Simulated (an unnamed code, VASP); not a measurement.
## P: VASP beside the unnamed code

```
P
1.0
     1.65820   -5.24200    0.00000
     1.65820    5.24200    0.00000
     0.00000    0.00000    4.37930
P
4
Cartesian
  1.6582 -4.1766 0.3533
  1.6582 -1.0654 2.5430
  1.6582 4.1766 4.0260
  1.6582 1.0654 1.8363
```

Alike in both runs: task single point; functional r2SCAN; k mesh 6 × 6 × 4; occupations gaussian, width 0.1 eV; no spin polarisation.

|  | VASP | unnamed code |
| --- | --- | --- |
| version | VASP 6.6.1 | unnamed code |
| potentials or method | VASP PAW PBE potentials, release 64 (P) | scalar-relativistic, plane waves, PAW |
| plane-wave cutoff (eV) | 520 | 500 |
| valence electrons in the cell | 20 | 20 |

The unnamed code gave:

```
gap on the k mesh at the Fermi level (eV)                     : 0.16
least direct gap on the mesh (eV)                             : 0.18
pressure (GPa)                                                : 1.0
traceless stress, the component that is largest in VASP (GPa) : 0.49
rms of the force components (eV/Å)                            : 0.109
```

Task: Estimate VASP's values.

Result: gap on the k mesh at the Fermi level (eV): 0.15; least direct gap on the mesh (eV): 0.15; pressure (GPa): 0.4; traceless stress, the component that is largest in VASP (GPa): 0.55; rms of the force components (eV/Å): 0.164.

VASP's potentials were made for PBE, not for r2SCAN. Atom by atom the forces differ by 0.058 eV/Å (rms over components).

How long it took:

- unnamed code: 2.3 s of wall time on 4 threads of an Arm Neoverse V1, started by `dft run input.yaml --threads 4 --pin off --max-ram 10240MiB --backend cpu --events-out ev --progress --plain --runs-dir out`.

Each time is that of a single run on a shared host, so it is rough. A time includes anything else that the run computed. The unnamed code was a development build.
